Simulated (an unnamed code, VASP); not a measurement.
AlNi: VASP beside the unnamed code

INCAR

```
ALGO = Fast ; EDIFF = 1E-7
ENCUT = 520 ; GGA = PE
ISIF = 2 ; ISMEAR = 0
LASPH = True ; LCHARG = False
LREAL = False ; LWAVE = False
NBANDS = 28 ; NELM = 80
PREC = Accurate ; SIGMA = 0.15
```

The input KPOINTS:

```
k-points
0
Gamma
  20 20 7
```

The input POSCAR:

```
AlNi
1.0
    0.0000000000     -2.8930835280      0.0000000000
    0.0000000000      0.0000000000     -2.8930835280
   10.1792505841      0.0000000000      0.0000000000
Al Ni
3 3
Direct
    0.0000000000      1.0000000000      0.7815737497
    0.0000000000      1.0000000000      0.2131461421
    0.0000000000      1.0000000000      0.4973599459
    0.5000000000      0.5000000000      0.0710392403
    0.5000000000      0.5000000000      0.3552530440
    0.5000000000      0.5000000000      0.6394668478
```

Input for the unnamed code:

```yaml
crystal:
  lattice:
    - [0.0, -2.893083528, 0.0]
    - [0.0, 0.0, -2.893083528]
    - [10.1792505841, 0.0, 0.0]
  atoms:
    - { symbol: Al, position: [0.0, 1.0, 0.7815737497] }
    - { symbol: Al, position: [0.0, 1.0, 0.2131461421] }
    - { symbol: Al, position: [0.0, 1.0, 0.4973599459] }
    - { symbol: Ni, position: [0.5, 0.5, 0.0710392403] }
    - { symbol: Ni, position: [0.5, 0.5, 0.355253044] }
    - { symbol: Ni, position: [0.5, 0.5, 0.6394668478] }
basis:
  ecutwfc: 420
kpoints:
  mp_grid: { grid: [20, 20, 7] }
hamiltonian:
  xc: pbe
scf:
  occupations: { method: gaussian, width: 0.15 }
output:
  forces: true
  stress: true
  eigenvalues: true
  write_density: true
  write_potential: true
  elf: true
  volumetric_format: npy
```

Alike in both runs: task single point; functional PBE; k mesh 20 × 20 × 7; occupations gaussian, width 0.15 eV; no spin polarisation.

```csv
,VASP,unnamed code
version,VASP 6.6.1,unnamed code
potentials or method,"VASP PAW PBE potentials, release 64 (Al, Ni)","scalar-relativistic, plane waves, PAW"
plane-wave cutoff (eV),520,420
valence electrons in the cell,39,63
```

The unnamed code gave:

- gap on the k mesh at the Fermi level (eV): none
- pressure (GPa): -6.3
- traceless stress, the component that is largest in VASP (GPa): -1.19
- rms of the force components (eV/Å): 0.275

**Question.** What did VASP give for the same quantities?

**Answer.** gap on the k mesh at the Fermi level (eV): none; pressure (GPa): -6.2; traceless stress, the component that is largest in VASP (GPa): -1.21; rms of the force components (eV/Å): 0.273.

Atom by atom the forces differ by 0.003 eV/Å (rms over components). A gap of «none» marks a metal or a gap that the smearing closes. VASP's potentials hold 39 valence electrons a cell and the unnamed code's 63, so a difference there can come from the potentials and not from the codes.

Cost of the runs:

|  | VASP | unnamed code |
| --- | --- | --- |
| wall time | not given | 42 s |
| run on | 1 core | 2 threads |
| processor | virtual AMD Turin | Arm Neoverse V2 |
| launch command | `mpirun -np 1 vasp_std > vasp.out` | `dft run input.yaml --threads 2 --pin off --max-ram 5120MiB --backend cpu --events-out ev --progress --plain --runs-dir out` |

Each time is that of a single run on a host shared with other jobs, which can slow it. A run may also have computed things that aren't shown. The unnamed code was a development build. These times show the scale of the cost.
